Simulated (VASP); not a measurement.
# CaS (Fm-3m) in VASP: a series of runs

CaS is run at these levels: HSE06, PBE0; tasks: single point.

All numbers are computed with VASP 6.6.1; they aren't measurements. Logs are shortened: lines on timing, memory, paths and dates and some standing lists are left out, and cuts for length are marked.

## 1. The cell of the first run

The structure is cubic, space group Fm-3m (No. 225). Conventional cell: a = 5.696 Å, b = 5.696 Å, c = 5.696 Å, α = 90.00°, β = 90.00°, γ = 90.00°. Ca (site symmetry m-3m) has 6 S at 2.85 Å within 3.8 Å. S (site symmetry m-3m) has 6 Ca at 2.85 Å within 3.8 Å.

## 2. Single point, HSE06

Input file POSCAR:

```
CaS
1.0
    0.0000000000      2.8479335931      2.8479335931
    2.8479335931      0.0000000000      2.8479335931
    2.8479335931      2.8479335931      0.0000000000
Ca S
1 1
Direct
    0.0000000000      0.0000000000      0.0000000000
    0.5000000000      0.5000000000      0.5000000000
```

Input file INCAR.step1:

```
SYSTEM = CaS
PREC = Accurate
ENCUT = 400
EDIFF = 1E-5
ISMEAR = 0
SIGMA = 0.01
LREAL = .FALSE.
LASPH = .TRUE.
NELM = 120
ALGO = Normal
ISIF = 2
LWAVE = .TRUE.
GGA = PE
NBANDS = 15
GGA_COMPAT = .FALSE.
```

Input file INCAR.step2:

```
SYSTEM = CaS
PREC = Accurate
ENCUT = 400
EDIFF = 1E-6
ISMEAR = 0
SIGMA = 0.01
LREAL = .FALSE.
LASPH = .TRUE.
NELM = 120
ALGO = Normal
ISIF = 2
LWAVE = .FALSE.
LCHARG = .TRUE.
GGA = PE
LHFCALC = .TRUE.
HFSCREEN = 0.2079
PRECFOCK = Normal
LELF = .TRUE.
LVHAR = .TRUE.
ISTART = 1
NBANDS = 15
GGA_COMPAT = .FALSE.
```

Input file KPOINTS:

```
regular mesh
0
G
  6 6 6
  0 0 0
```

Potentials or basis: VASP PAW PBE potentials, release 64 (Ca_sv, S).

Run with:

```sh
cat potpaw_PBE.64/Ca_sv/POTCAR potpaw_PBE.64/S/POTCAR > POTCAR
cp INCAR.step1 INCAR
mpirun -np 1 vasp_std > vasp.out
cp INCAR.step2 INCAR
mpirun -np 1 vasp_std > vasp.out
```

OUTCAR:

```text
SYSTEM = CaS
   PREC = Accurate
   ENCUT = 400
   EDIFF = 1E-6
   ISMEAR = 0
   LREAL = .FALSE.
   LASPH = .TRUE.
   NELM = 120
   ISIF = 2
   GGA = PE
   LHFCALC = .TRUE.
   HFSCREEN = 0.2079
   PRECFOCK = Normal
   ISTART = 1

 ion  position               nearest neighbor table
   1  0.000  0.000  0.000-   2 2.85   2 2.85   2 2.85   2 2.85   2 2.85   2 2.85
   2  0.500  0.500  0.500-   1 2.85   1 2.85   1 2.85   1 2.85   1 2.85   1 2.85

  LATTYP: Found a face centered cubic cell.
 ALAT       =     5.6958671862

  Lattice vectors:

 A1 = (   0.0000000000,   2.8479335931,   2.8479335931)
 A2 = (   2.8479335931,   0.0000000000,   2.8479335931)
 A3 = (   2.8479335931,   2.8479335931,   0.0000000000)

Analysis of symmetry for initial positions (statically):
=====================================================================
 Subroutine PRICEL returns:
 Original cell was already a primitive cell.

 Routine SETGRP: Setting up the symmetry group for a
 face centered cubic supercell.

 Subroutine GETGRP returns: Found 48 space group operations
 (whereof 48 operations were pure point group operations)
 out of a pool of 48 trial point group operations.

The static configuration has the point symmetry O_h .

Analysis of symmetry for dynamics (positions and initial velocities):
=====================================================================
 Subroutine PRICEL returns:
 Original cell was already a primitive cell.

 Routine SETGRP: Setting up the symmetry group for a
 face centered cubic supercell.

 Subroutine GETGRP returns: Found 48 space group operations
 (whereof 48 operations were pure point group operations)
 out of a pool of 48 trial point group operations.

The dynamic configuration has the point symmetry O_h .

 Subroutine INISYM returns: Found 48 space group operations
 (whereof 48 operations are pure point group operations),
 and found     1 'primitive' translations

----------------------------------------------------------------------------------------

                                     Primitive cell

  volume of cell :      46.1976

  direct lattice vectors                    reciprocal lattice vectors
     0.000000000  2.847933593  2.847933593    -0.175565891  0.175565891  0.175565891
     2.847933593  0.000000000  2.847933593     0.175565891 -0.175565891  0.175565891
     2.847933593  2.847933593  0.000000000     0.175565891  0.175565891 -0.175565891

  length of vectors
     4.027586312  4.027586312  4.027586312     0.304089044  0.304089044  0.304089044

  position of ions in fractional coordinates (direct lattice)
     0.000000000  0.000000000  0.000000000
     0.500000000  0.500000000  0.500000000

  ion indices of the primitive-cell ions
   primitive index   ion index
                 1           1
                 2           2

----------------------------------------------------------------------------------------

 KPOINTS: regular mesh

Automatic generation of k-mesh.
 Grid dimensions read from file:
 generate k-points for:    6    6    6

 Generating k-lattice:

  Cartesian coordinates                     Fractional coordinates (reciprocal lattice)
    -0.029260982  0.029260982  0.029260982     0.166666667  0.000000000  0.000000000
     0.029260982 -0.029260982  0.029260982     0.000000000  0.166666667  0.000000000
     0.029260982  0.029260982 -0.029260982     0.000000000  0.000000000  0.166666667

  Length of vectors
     0.050681507  0.050681507  0.050681507

  Shift w.r.t. Gamma in fractional coordinates (k-lattice)
     0.000000000  0.000000000  0.000000000

 Subroutine IBZKPT returns following result:
 ===========================================

 Found     16 irreducible k-points:

 Following reciprocal coordinates:
            Coordinates               Weight
  0.000000  0.000000  0.000000      1.000000
  0.166667  0.000000  0.000000      8.000000
  0.333333  0.000000  0.000000      8.000000
  0.500000  0.000000  0.000000      4.000000
  0.166667  0.166667  0.000000      6.000000
  0.333333  0.166667  0.000000     24.000000
[... 8 lines left out ...]
 -0.333333  0.333333  0.166667     24.000000
 -0.333333  0.500000  0.166667     12.000000
   k-points           NKPTS =     16   k-points in BZ     NKDIM =    216   number of bands    NBANDS=     15
   number of dos      NEDOS =    301   number of ions     NIONS =      2
   total plane-waves  NPLWV =  21952
   dimension x,y,z NGX =    28 NGY =   28 NGZ =   28
   dimension x,y,z NGXF=    56 NGYF=   56 NGZF=   56
   ions per type =               1   1
   NGX,Y,Z   is equivalent  to a cutoff of  11.56, 11.56, 11.56 a.u.
   NGXF,Y,Z  is equivalent  to a cutoff of  23.12, 23.12, 23.12 a.u.
 SYSTEM =  CaS
   PREC   = accura    normal or accurate (medium, high low for compatibility)
   ISTART =      1    job   : 0-new  1-cont  2-samecut
   ICHARG =      0    charge: 1-file 2-atom 10-const
   ISPIN  =      1    spin polarized calculation?
   LNONCOLLINEAR =      F non collinear calculations
   LSORBIT =      F    spin-orbit coupling
   LASPH  =      T    aspherical Exc in radial PAW
   ENCUT  =  400.0 eV  29.40 Ry    5.42 a.u.   6.57  6.57  6.57*2*pi/ulx,y,z
   NELM   =    120;   NELMIN=  2; NELMDL=  0     # of ELM steps
   EDIFF  = 0.1E-05   stopping-criterion for ELM
   LREAL  =      F    real-space projection
   EDIFFG = 0.1E-04   stopping-criterion for IOM
   NSW    =      0    number of steps for IOM
   IBRION =     -1    ionic relax: 0-MD 1-quasi-New 2-CG
   NFREE  =      0    steps in history (QN), initial steepest desc. (CG)
   ISIF   =      2    stress and relaxation
   ISYM   =      3    0-nonsym 1-usesym 2-fastsym
   POTIM  = 0.5000    time-step for ionic-motion
   TEBEG  =    0.0;   TEEND  =   0.0 temperature during run
   PSTRESS=    0.0 pullay stress
   NELECT =      16.0000    total number of electrons
   NUPDOWN=      -1.0000    fix difference up-down
   EMIN   =  10.00;   EMAX   =-10.00  energy-range for DOS
   EFERMI =   0.00;   METHOD = LEGACY
   ISMEAR =     0;   SIGMA  =   0.01  broadening in eV -4-tet -1-fermi 0-gaus
   EFERMI_NEDOS =   21; number of points for ismear=-14 and -15
   IALGO  =     38    algorithm
   IMIX   =      1    mixing-type and parameters
     AMIX     =   0.40;   BMIX     =  1.00
     AMIX_MAG =   1.60;   BMIX_MAG =  1.00
  volume/ion in A,a.u.               =      23.10       155.88
  Fermi-wavevector in a.u.,A,eV,Ry     =   1.149675  2.172570 17.983526  1.321752
  Thomas-Fermi vector in A             =   2.286343
   LORBIT       =      0    0 simple, 1 ext, 2 COOP (PROOUT), +10 PAW based schemes
   GGA     = PE    functional components
   LHFCALC =     T    Hartree Fock is set to
   PRECFOCK=normal    Normal, Fast or Accurate (Low or Medium for compatibility)
   ENCUT4O =  -1.0   cutoff for four orbital integrals eV
   NKREDX  =     1    reduce k-point grid by
   NKREDY  =     1    reduce k-point grid by
   NKREDZ  =     1    reduce k-point grid by
   AEXX    =    0.2500 exact exchange contribution
   HFSCREEN=    0.2079 screening length (either q_TF or 0.3 A-1)
   HFSCREENC=   0.2079 screening length for correlation (either q_TF or 0.3 A-1)
   ENCUTFOCK=  -1.0 apply spherical cutoff to Coloumb kernel
   IVDW    =     0    specifies the selected vdW correction
   LEPSILON=     F    determine dielectric tensor
   LRPA    =     F    only Hartree local field effects (RPA)
 non-spin polarized calculation
 Gauss-broadening in eV      SIGMA  =   0.01
  energy-cutoff  :      400.00
  volume of cell :       46.20
 maximum number of plane-waves:       869
 NGX is ok and might be reduce to    28

 number of electron      15.9999999 magnetization

 Free energy of the ion-electron system (eV)
  ---------------------------------------------------
  ext. energy  EPLUGINS =         0.00000000
  ---------------------------------------------------
  free energy    TOTEN  =       -11.65865101 eV

  energy without entropy =      -11.65865101  energy(sigma->0) =      -11.65865101

 E-fermi :   2.1873     XC(G=0):  -7.7489

 val. band max:        2.0955989132   @ k =   0.0000   0.0000   0.0000
 cond. band min:       5.4984404468   @ k =   0.5000   0.5000   0.0000
 fundamental gap:      3.4028415336
 Fermi energy:         2.1873303995

 k-point     1 :       0.0000    0.0000    0.0000
  band No.  band energies     occupation
      1     -40.0799      2.00000
      2     -19.5867      2.00000
      3     -19.5867      2.00000
      4     -19.5867      2.00000
      5     -10.4115      2.00000
      6       2.0956      2.00000
      7       2.0956      2.00000
      8       2.0956      2.00000
      9       7.2668      0.00000
     10       7.5747      0.00000
     11       7.5747      0.00000
     12       7.5747      0.00000
     13       8.2472      0.00000
     14       8.2472      0.00000
     15      14.0320      0.00000

 k-point     2 :       0.1667    0.0000    0.0000
  band No.  band energies     occupation
      1     -40.0768      2.00000
      2     -19.6345      2.00000
      3     -19.5895      2.00000
      4     -19.5895      2.00000
      5     -10.2029      2.00000
      6       0.9904      2.00000
      7       1.7220      2.00000
      8       1.7220      2.00000
      9       7.4779      0.00000
     10       8.0129      0.00000
     11       8.0129      0.00000
     12       8.6156      0.00000
     13       8.9894      0.00000
     14       8.9894      0.00000
     15      14.4413      0.00000
[... 221 lines left out ...]
      3     -19.6597      2.00000
      4     -19.6250      2.00000
      5      -9.5544      2.00000
      6      -0.4475      2.00000
      7       0.2965      2.00000
      8       0.7557      2.00000
      9       8.2972      0.00000
     10       8.4602      0.00000
     11      10.0481      0.00000
     12      10.3616      0.00000
     13      10.5005      0.00000
     14      12.1960      0.00000
     15      13.0478      0.00000

 k-point    16 :      -0.3333    0.5000    0.1667
  band No.  band energies     occupation
      1     -40.0637      2.00000
      2     -19.7005      2.00000
      3     -19.6599      2.00000
      4     -19.6476      2.00000
      5      -9.6064      2.00000
      6      -0.1886      2.00000
      7       0.5581      2.00000
      8       0.5954      2.00000
      9       6.9282      0.00000
     10       9.3862      0.00000
     11       9.5389      0.00000
     12      10.2566      0.00000
     13      10.7076      0.00000
     14      11.3676      0.00000
     15      13.5698      0.00000

------------------------ aborting loop because EDIFF is reached ----------------------------------------

  FORCE on cell =-STRESS in cart. coord.  units (eV):
  Direction    XX          YY          ZZ          XY          YZ          ZX
  --------------------------------------------------------------------------------------
  -------------------------------------------------------------------------------------
  Total        0.0748488      0.0748488      0.0748488     -0.0000000      0.0000000      0.0000000
  in kB        2.5958287      2.5958287      2.5958287     -0.0000000      0.0000000      0.0000000
  external PRESSURE =       2.5958287 kB  Pullay stress =       0.0000000 kB

 VOLUME and BASIS-vectors are now :
 -----------------------------------------------------------------------------
  energy-cutoff  :      400.00
  volume of cell :       46.20
      direct lattice vectors                 reciprocal lattice vectors
     0.000000000  2.847933593  2.847933593    -0.175565891  0.175565891  0.175565891
     2.847933593  0.000000000  2.847933593     0.175565891 -0.175565891  0.175565891
     2.847933593  2.847933593  0.000000000     0.175565891  0.175565891 -0.175565891

 POSITION                                       TOTAL-FORCE (eV/Angst)
 -----------------------------------------------------------------------------------
      0.00000      0.00000      0.00000         0.000000     -0.000000     -0.000000
      2.84793      2.84793      2.84793         0.000000      0.000000      0.000000
 -----------------------------------------------------------------------------------
    total drift:                               -0.000000     -0.000000     -0.000000

  FREE ENERGIE OF THE ION-ELECTRON SYSTEM (eV)
  ---------------------------------------------------
  free  energy   TOTEN  =       -11.6586510114 eV

  energy  without entropy=      -11.6586510114  energy(sigma->0) =      -11.65865101
```

Wall time 33 min (1 thread of Oxide Virtual Turin-like, shared host); peak memory 0.24 GiB.

Results:

```yaml
Free_energy: -11.6587 eV
Pressure: 0.3 GPa
Band_gap_on_the_k_mesh: 3.40 eV (least direct gap 4.31 eV)
```

Levels at points of the mesh, in eV from the valence-band top:
| k point | band 5 | band 6 | band 7 | band 8 | band 9 | band 10 | band 11 | band 12 |
| --- | --- | --- | --- | --- | --- | --- | --- | --- |
| (0.00, 0.00, 0.00) | -12.51 | 0.00 | 0.00 | 0.00 | 5.17 | 5.48 | 5.48 | 5.48 |
| (0.50, 0.00, 0.00) | -11.59 | -3.38 | -1.22 | -1.22 | 6.18 | 7.66 | 7.90 | 7.90 |
| (0.50, 0.50, 0.00) | -11.80 | -2.54 | -0.91 | -0.91 | 3.40 | 7.11 | 7.15 | 8.50 |

Caveat: the PAW data sets were made with another functional, which shifts forces and pressure a little.

## 3. Single point, PBE0

POSCAR is that of step 2.

Input file INCAR.step1:

```
SYSTEM = CaS
PREC = Accurate ; ENCUT = 400
EDIFF = 1E-5 ; ISMEAR = 0
SIGMA = 0.01 ; LREAL = .False.
LASPH = .True. ; NELM = 120
ALGO = Normal ; ISIF = 2
LWAVE = .True. ; NBANDS = 15
GGA = PE ; GGA_COMPAT = .False.
```

Input file INCAR.step2:

```
SYSTEM = CaS
PREC = Accurate ; ENCUT = 400
EDIFF = 1E-6 ; ISMEAR = 0
SIGMA = 0.01 ; LREAL = .False.
LASPH = .True. ; NELM = 120
ALGO = Normal ; ISIF = 2
LWAVE = .False. ; LCHARG = .True.
GGA = PE ; LHFCALC = .True.
AEXX = 0.25 ; PRECFOCK = Normal
LELF = .True. ; LVHAR = .True.
NBANDS = 15 ; ISTART = 1
GGA_COMPAT = .False.
```

Input file KPOINTS:

```
Automatic mesh
0
Gamma
  6 6 6
  0 0 0
```

Potentials or basis: VASP PAW PBE potentials, release 64 (Ca_sv, S).

Run with:

```sh
cat potpaw_PBE.64/Ca_sv/POTCAR potpaw_PBE.64/S/POTCAR > POTCAR
cp INCAR.step1 INCAR
mpirun -np 1 vasp_std > vasp.out
cp INCAR.step2 INCAR
mpirun -np 1 vasp_std > vasp.out
```

Wall time 34 min (1 thread of Oxide Virtual Turin-like, shared host); peak memory 0.14 GiB.

The run converged. Its results:

- Free energy: -12.2214 eV
- Pressure: 0.2 GPa
- Band gap on the k mesh: 4.11 eV (least direct gap 5.04 eV)

Levels at points of the mesh, in eV from the valence-band top:
| k point | band 4 | band 5 | band 6 | band 7 | band 8 | band 9 | band 10 | band 11 | band 12 | band 13 |
| --- | --- | --- | --- | --- | --- | --- | --- | --- | --- | --- |
| (0.00, 0.00, 0.00) | -21.74 | -12.57 | 0.00 | 0.00 | 0.00 | 5.87 | 6.22 | 6.22 | 6.22 | 6.89 |
| (0.50, 0.00, 0.00) | -21.75 | -11.65 | -3.44 | -1.25 | -1.25 | 6.89 | 8.42 | 8.66 | 8.66 | 10.76 |
| (0.50, 0.50, 0.00) | -21.79 | -11.86 | -2.59 | -0.92 | -0.92 | 4.11 | 7.84 | 7.90 | 9.26 | 9.36 |

Caveat: the PAW data sets were made with another functional, which shifts forces and pressure a little. A k mesh can miss the band edges.
